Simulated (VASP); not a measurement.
# Pt in VASP: a series of runs

Runs on Pt. Level: PBE. Tasks: single point.

All numbers are computed with VASP 6.6.1; they aren't measurements. Logs are shortened: lines on timing, memory, paths and dates and some standing lists are left out, and cuts for length are marked.

## (1) The cell of the first run

The cell holds a slab with vacuum, 6 atoms: a = 2.808 Å, b = 2.808 Å, c = 22.814 Å, α = 90.00°, β = 90.00°, γ = 90.00°.

## (2) Single point, PBE

Contents of INCAR:

```
PREC = Accurate ; ENCUT = 520
EDIFF = 1E-7 ; ISMEAR = -1
SIGMA = 0.08 ; LREAL = F
LASPH = T ; NELM = 100
ALGO = Normal ; ISIF = 2
LWAVE = F ; LCHARG = F
LDIPOL = T ; IDIPOL = 3
DIPOL = 0.5 0.5 0.500 ; GGA = PE
NBANDS = 39
```

Contents of KPOINTS:

```
regular mesh
0
Gamma
  12 12 1
```

Contents of POSCAR:

```
Pt
1.0
    2.8080030017      0.0000000000      0.0000000000
    0.0000000000      2.8080030017      0.0000000000
    0.0000000000      0.0000000000     22.8143000000
Pt
6
Direct
    0.2500000000      0.2500000000      0.2849089941
    0.7500000000      0.7500000000      0.3698160281
    0.2500000000      0.2500000000      0.4564641993
    0.7500000000      0.7500000000      0.5435358005
    0.2500000000      0.2500000000      0.6301839717
    0.7500000000      0.7500000000      0.7150910059
```

Potentials or basis: VASP PAW PBE potentials, release 64 (Pt).

On the command line:

```
cat potpaw_PBE.64/Pt/POTCAR > POTCAR
mpirun -np 1 vasp_std > vasp.out
```

OUTCAR:

```text
PREC = Accurate
   ENCUT = 520
   EDIFF = 1E-7
   ISMEAR = -1
   LREAL = F
   LASPH = T
   NELM = 100
   ISIF = 2
   GGA = PE

 ion  position               nearest neighbor table
   1  0.250  0.250  0.285-   2 2.77   2 2.77   2 2.77   2 2.77
   2  0.750  0.750  0.370-   1 2.77   1 2.77   1 2.77   1 2.77   3 2.80   3 2.80   3 2.80   3 2.80

   3  0.250  0.250  0.456-   2 2.80   2 2.80   2 2.80   2 2.80   4 2.81   4 2.81   4 2.81   4 2.81

   4  0.750  0.750  0.544-   5 2.80   5 2.80   5 2.80   5 2.80   3 2.81   3 2.81   3 2.81   3 2.81

   5  0.250  0.250  0.630-   6 2.77   6 2.77   6 2.77   6 2.77   4 2.80   4 2.80   4 2.80   4 2.80

   6  0.750  0.750  0.715-   5 2.77   5 2.77   5 2.77   5 2.77

  LATTYP: Found a simple tetragonal cell.
 ALAT       =     2.8080030017
 C/A-ratio  =     8.1247420271

  Lattice vectors:

 A1 = (   2.8080030017,   0.0000000000,   0.0000000000)
 A2 = (   0.0000000000,   2.8080030017,   0.0000000000)
 A3 = (   0.0000000000,   0.0000000000,  22.8143000000)

Analysis of symmetry for initial positions (statically):
=====================================================================
 Subroutine PRICEL returns:
 Original cell was already a primitive cell.

 Routine SETGRP: Setting up the symmetry group for a
 simple tetragonal supercell.

 Subroutine GETGRP returns: Found 16 space group operations
 (whereof  4 operations were pure point group operations)
 out of a pool of 16 trial point group operations.

The static configuration has the point symmetry C_2h.
 The point group associated with its full space group is D_4h.

Analysis of symmetry for dynamics (positions and initial velocities):
=====================================================================
 Subroutine PRICEL returns:
 Original cell was already a primitive cell.

 Routine SETGRP: Setting up the symmetry group for a
 simple tetragonal supercell.

 Subroutine GETGRP returns: Found 16 space group operations
 (whereof  4 operations were pure point group operations)
 out of a pool of 16 trial point group operations.

The dynamic configuration has the point symmetry C_2h.
 The point group associated with its full space group is D_4h.

 Subroutine INISYM returns: Found 16 space group operations
[... 104 lines left out ...]
   NELM   =    100;   NELMIN=  2; NELMDL= -5     # of ELM steps
   EDIFF  = 0.1E-06   stopping-criterion for ELM
   LREAL  =      F    real-space projection
   EDIFFG = 0.1E-05   stopping-criterion for IOM
   NSW    =      0    number of steps for IOM
   IBRION =     -1    ionic relax: 0-MD 1-quasi-New 2-CG
   NFREE  =      0    steps in history (QN), initial steepest desc. (CG)
   ISIF   =      2    stress and relaxation
   ISYM   =      2    0-nonsym 1-usesym 2-fastsym
   POTIM  = 0.5000    time-step for ionic-motion
   TEBEG  =    0.0;   TEEND  =   0.0 temperature during run
   PSTRESS=    0.0 pullay stress
   NELECT =      60.0000    total number of electrons
   NUPDOWN=      -1.0000    fix difference up-down
   EMIN   =  10.00;   EMAX   =-10.00  energy-range for DOS
   EFERMI =   0.00;   METHOD = LEGACY
   ISMEAR =    -1;   SIGMA  =   0.08  broadening in eV -4-tet -1-fermi 0-gaus
   EFERMI_NEDOS =   21; number of points for ismear=-14 and -15
   IALGO  =     38    algorithm
   IMIX   =      4    mixing-type and parameters
     AMIX     =   0.40;   BMIX     =  1.00
     AMIX_MAG =   1.60;   BMIX_MAG =  1.00
  volume/ion in A,a.u.               =      29.98       202.32
  Fermi-wavevector in a.u.,A,eV,Ry     =   1.135336  2.145474 17.537750  1.288988
  Thomas-Fermi vector in A             =   2.272041
   LORBIT       =      0    0 simple, 1 ext, 2 COOP (PROOUT), +10 PAW based schemes
   GGA     = PE    functional components
[... 5 lines left out ...]
 non-spin polarized calculation
  energy-cutoff  :      520.00
  volume of cell :      179.89
 maximum number of plane-waves:      4936
 NGX is ok and might be reduce to    24

 dipolmoment           0.000000      0.000000     -0.000000 electrons x Angstroem

 number of electron      59.9999998 magnetization

 dipolmoment           0.000000      0.000000      0.000000 electrons x Angstroem

 Free energy of the ion-electron system (eV)
  ---------------------------------------------------
  ext. energy  EPLUGINS =         0.00000000
  ---------------------------------------------------
  free energy    TOTEN  =       -34.91240408 eV

  energy without entropy =      -34.68505606  energy(sigma->0) =      -34.79873007

 E-fermi :   2.7829     XC(G=0):  -7.7128

 val. band max:        2.7822147932   @ k =   0.5000   0.2500   0.0000
 cond. band min:       2.7869079548   @ k =   0.2500   0.0000   0.0000
 fundamental gap:      0.0046931617
 Fermi energy:         2.7828720849

 k-point     1 :       0.0000    0.0000    0.0000
  band No.  band energies     occupation
      1      -6.7516      2.00000
      2      -5.8402      2.00000
      3      -4.5566      2.00000
      4      -3.8564      2.00000
      5      -3.3743      2.00000
      6      -3.3110      2.00000
[... 997 lines left out ...]
     38       9.8296      0.00000
     39       9.9527      0.00000

 [... further k-points ...]

------------------------ aborting loop because EDIFF is reached ----------------------------------------

 vacuum level on the upper side and lower side of the slab       (xc-potential included)        -0.137        -0.137

  FORCE on cell =-STRESS in cart. coord.  units (eV):
  Direction    XX          YY          ZZ          XY          YZ          ZX
  --------------------------------------------------------------------------------------
  -------------------------------------------------------------------------------------
  Total       -3.4155058     -3.4155058     -0.2545859      0.0000000      0.0000000      0.0000000
  in kB      -30.4202885    -30.4202885     -2.2674755      0.0000000      0.0000000      0.0000000
  external PRESSURE =     -21.0360175 kB  Pullay stress =       0.0000000 kB

 VOLUME and BASIS-vectors are now :
 -----------------------------------------------------------------------------
  energy-cutoff  :      520.00
  volume of cell :      179.89
      direct lattice vectors                 reciprocal lattice vectors
     2.808003002  0.000000000  0.000000000     0.356124975  0.000000000  0.000000000
     0.000000000  2.808003002  0.000000000     0.000000000  0.356124975  0.000000000
     0.000000000  0.000000000 22.814300000     0.000000000  0.000000000  0.043832158

 POSITION                                       TOTAL-FORCE (eV/Angst)
 -----------------------------------------------------------------------------------
      0.70200      0.70200      6.50000         0.000000     -0.000000      0.017725
      2.10600      2.10600      8.43709        -0.000000     -0.000000      0.001143
      0.70200      0.70200     10.41391        -0.000000     -0.000000     -0.000437
      2.10600      2.10600     12.40039        -0.000000     -0.000000      0.000437
      0.70200      0.70200     14.37721         0.000000      0.000000     -0.001143
      2.10600      2.10600     16.31430        -0.000000      0.000000     -0.017725
 -----------------------------------------------------------------------------------
    total drift:                                0.000000      0.000000      0.000009

  FREE ENERGIE OF THE ION-ELECTRON SYSTEM (eV)
  ---------------------------------------------------
  free  energy   TOTEN  =       -34.9124040841 eV

  energy  without entropy=      -34.6850560639  energy(sigma->0) =      -34.79873007

 vacuum level on the upper side and lower side of the slab         8.317         8.317
```

OSZICAR:

```text
N       E                     dE             d eps       ncg     rms          rms(c)
DAV:   1     0.391669317970E+03    0.39167E+03   -0.28586E+04  2184   0.138E+03
DAV:   2    -0.193631448907E+02   -0.41103E+03   -0.38345E+03  2586   0.287E+02
DAV:   3    -0.367767187978E+02   -0.17414E+02   -0.16177E+02  2570   0.550E+01
[... 18 lines left out ...]
DAV:  22    -0.349123987094E+02   -0.53677E-05   -0.14177E-07  1510   0.144E-03    0.111E-03
DAV:  23    -0.349124027915E+02   -0.40821E-05   -0.80462E-08  1470   0.825E-04    0.623E-04
DAV:  24    -0.349124036082E+02   -0.81673E-06   -0.26239E-08  1381   0.830E-04    0.571E-04
DAV:  25    -0.349124040374E+02   -0.42917E-06   -0.15236E-08  1384   0.349E-04    0.316E-04
DAV:  26    -0.349124040841E+02   -0.46683E-07   -0.30089E-09  1365   0.243E-04
   1 F= -.34912404E+02 E0= -.34798730E+02  d E =-.227348E+00
```

stdout:

```text
POSCAR found type information on POSCAR Pt
 POSCAR found :  1 types and       6 ions
 scaLAPACK will be used
 LDA part: xc-table for (Slater+PW92), standard interpolation
 POSCAR, INCAR and KPOINTS ok, starting setup
 FFT: planning ... GRIDC
 FFT: planning ... GRID_SOFT
 FFT: planning ... GRID
 WAVECAR not read
 entering main loop
```

Run time: 3.1 min. Hardware: 1 thread of Intel Xeon 6975P-C (Granite Rapids), shared host; peak memory 0.38 GiB.

What came out:

```
Free energy            : -34.9124 eV
Largest force          : 0.018 eV/Å
Band gap on the k mesh : zero (bands 30 and 31 overlap by 1.41 eV)
```

Forces on the atoms (eV/Å):
```
Pt   0.000  0.000  0.018
Pt   0.000  0.000  0.001
Pt   0.000  0.000  0.000
Pt   0.000  0.000  0.000
Pt   0.000  0.000 -0.001
Pt   0.000  0.000 -0.018
```

Caveat: spin-orbit coupling is left out, which moves the levels of the heavy elements.

## (3) Single point, PBE

Contents of INCAR:

```
SYSTEM = Pt
ALGO     = Normal         ! electronic algorithm
DIPOL    = 0.5 0.5 0.500
EDIFF    = 1E-6           ! SCF threshold, eV
ENCUT    = 520            ! plane-wave cutoff, eV
GGA      = PE             ! functional
IDIPOL   = 3            
ISIF     = 2              ! what is computed and relaxed
ISMEAR   = -1             ! smearing method
LASPH    = .True.         ! aspherical terms in the spheres
LCHARG   = .True.         ! write CHGCAR
LDIPOL   = .True.       
LELF     = .True.         ! ELF
LREAL    = .False.        ! projectors in reciprocal space
LVACPOTAV= .True.       
LVHAR    = .True.       
LWAVE    = .False.        ! write WAVECAR
NBANDS   = 39             ! bands
NELM     = 80             ! most SCF steps
PREC     = Accurate       ! precision mode
SIGMA    = 0.08           ! smearing width, eV
```

Contents of KPOINTS:

```
k-points
0
Gamma
  12 12 1
  0 0 0
```

POSCAR is that of step 2.

Potentials or basis: VASP PAW PBE potentials, release 64 (Pt).

On the command line:

```
cat potpaw_PBE.64/Pt/POTCAR > POTCAR
mpirun -np 1 vasp_std > vasp.out
```

OUTCAR:

```text
SYSTEM = Pt
   EDIFF = 1E-6
   ENCUT = 520
   GGA = PE
   ISIF = 2
   ISMEAR = -1
   LASPH = .True.
   LREAL = .False.
   NELM = 80
   PREC = Accurate

 ion  position               nearest neighbor table
   1  0.250  0.250  0.285-   2 2.77   2 2.77   2 2.77   2 2.77
   2  0.750  0.750  0.370-   1 2.77   1 2.77   1 2.77   1 2.77   3 2.80   3 2.80   3 2.80   3 2.80

   3  0.250  0.250  0.456-   2 2.80   2 2.80   2 2.80   2 2.80   4 2.81   4 2.81   4 2.81   4 2.81

   4  0.750  0.750  0.544-   5 2.80   5 2.80   5 2.80   5 2.80   3 2.81   3 2.81   3 2.81   3 2.81

   5  0.250  0.250  0.630-   6 2.77   6 2.77   6 2.77   6 2.77   4 2.80   4 2.80   4 2.80   4 2.80

   6  0.750  0.750  0.715-   5 2.77   5 2.77   5 2.77   5 2.77

  LATTYP: Found a simple tetragonal cell.
 ALAT       =     2.8080030017
 C/A-ratio  =     8.1247420271

  Lattice vectors:

 A1 = (   2.8080030017,   0.0000000000,   0.0000000000)
 A2 = (   0.0000000000,   2.8080030017,   0.0000000000)
 A3 = (   0.0000000000,   0.0000000000,  22.8143000000)

Analysis of symmetry for initial positions (statically):
=====================================================================
[... 192 lines left out ...]

 k-point     1 :       0.0000    0.0000    0.0000
  band No.  band energies     occupation
      1      -6.7516      2.00000
      2      -5.8402      2.00000
      3      -4.5566      2.00000
      4      -3.8564      2.00000
      5      -3.3743      2.00000
      6      -3.3110      2.00000
[... 997 lines left out ...]
     38       9.8296      0.00000
     39       9.9527      0.00000

 [... further k-points ...]

------------------------ aborting loop because EDIFF is reached ----------------------------------------

  FORCE on cell =-STRESS in cart. coord.  units (eV):
  Direction    XX          YY          ZZ          XY          YZ          ZX
  --------------------------------------------------------------------------------------
  -------------------------------------------------------------------------------------
  Total       -3.4155389     -3.4155389     -0.2544839      0.0000000      0.0000000     -0.0000000
  in kB      -30.4205827    -30.4205827     -2.2665669      0.0000000      0.0000000     -0.0000000
  external PRESSURE =     -21.0359108 kB  Pullay stress =       0.0000000 kB

 VOLUME and BASIS-vectors are now :
 -----------------------------------------------------------------------------
  energy-cutoff  :      520.00
  volume of cell :      179.89
      direct lattice vectors                 reciprocal lattice vectors
     2.808003002  0.000000000  0.000000000     0.356124975  0.000000000  0.000000000
     0.000000000  2.808003002  0.000000000     0.000000000  0.356124975  0.000000000
     0.000000000  0.000000000 22.814300000     0.000000000  0.000000000  0.043832158

 POSITION                                       TOTAL-FORCE (eV/Angst)
 -----------------------------------------------------------------------------------
      0.70200      0.70200      6.50000         0.000000      0.000000      0.017780
      2.10600      2.10600      8.43709         0.000000      0.000000      0.001131
      0.70200      0.70200     10.41391        -0.000000     -0.000000     -0.000451
      2.10600      2.10600     12.40039        -0.000000      0.000000      0.000451
      0.70200      0.70200     14.37721         0.000000     -0.000000     -0.001131
      2.10600      2.10600     16.31430        -0.000000     -0.000000     -0.017780
 -----------------------------------------------------------------------------------
    total drift:                                0.000000      0.000000      0.000009

  FREE ENERGIE OF THE ION-ELECTRON SYSTEM (eV)
  ---------------------------------------------------
  free  energy   TOTEN  =       -34.9124036172 eV

  energy  without entropy=      -34.6850552700  energy(sigma->0) =      -34.79872944

 vacuum level on the upper side and lower side of the slab         8.437         8.437
```

OSZICAR:

```text
N       E                     dE             d eps       ncg     rms          rms(c)
DAV:   1     0.391669317970E+03    0.39167E+03   -0.28586E+04  2184   0.138E+03
DAV:   2    -0.193631448907E+02   -0.41103E+03   -0.38345E+03  2586   0.287E+02
DAV:   3    -0.367767187978E+02   -0.17414E+02   -0.16177E+02  2570   0.550E+01
[... 16 lines left out ...]
DAV:  20    -0.349123884389E+02   -0.83277E-05   -0.37799E-06  1594   0.126E-02    0.637E-03
DAV:  21    -0.349123929060E+02   -0.44671E-05   -0.94455E-07  1429   0.665E-03    0.129E-03
DAV:  22    -0.349123985082E+02   -0.56022E-05   -0.18845E-07  1384   0.140E-03    0.107E-03
DAV:  23    -0.349124028236E+02   -0.43154E-05   -0.10955E-07  1367   0.123E-03    0.612E-04
DAV:  24    -0.349124036172E+02   -0.79361E-06   -0.32618E-08  1330   0.772E-04
   1 F= -.34912404E+02 E0= -.34798729E+02  d E =-.227348E+00
```

stdout:

```text
POSCAR found type information on POSCAR Pt
 POSCAR found :  1 types and       6 ions
 scaLAPACK will be used
 LDA part: xc-table for (Slater+PW92), standard interpolation
 POSCAR, INCAR and KPOINTS ok, starting setup
 FFT: planning ... GRIDC
 FFT: planning ... GRID_SOFT
 FFT: planning ... GRID
 WAVECAR not read
 entering main loop
 -----------------------------------------------------------------------------
|                                                                             |
|           W    W    AA    RRRRR   N    N  II  N    N   GGGG   !!!           |
|           W    W   A  A   R    R  NN   N  II  NN   N  G    G  !!!           |
|           W    W  A    A  R    R  N N  N  II  N N  N  G       !!!           |
|           W WW W  AAAAAA  RRRRR   N  N N  II  N  N N  G  GGG   !            |
|           WW  WW  A    A  R   R   N   NN  II  N   NN  G    G                |
|           W    W  A    A  R    R  N    N  II  N    N   GGGG   !!!           |
|                                                                             |
|     Did not find any points to average over, which means that no vacuum     |
|     field-free region was found. Please increase the size of  your cell     |
|     in the dimension of the dipole correction to obtain accurate            |
|     workfunction values.                                                    |
|                                                                             |
 -----------------------------------------------------------------------------
```

Run time: 2.3 min. Hardware: 1 thread of Intel Xeon 6975P-C (Granite Rapids), shared host; peak memory 0.38 GiB.

What came out:

```yaml
Free_energy: -34.9124 eV
Largest_force: 0.018 eV/Å
Band_gap_on_the_k_mesh: zero (bands 30 and 31 overlap by 1.41 eV)
```

Forces in eV/Å, atoms in the order of the input:
```
Pt   0.000  0.000  0.018
Pt   0.000  0.000  0.001
Pt   0.000  0.000  0.000
Pt   0.000  0.000  0.000
Pt   0.000  0.000 -0.001
Pt   0.000  0.000 -0.018
```

Caveat: spin-orbit coupling is left out, which moves the levels of the heavy elements.
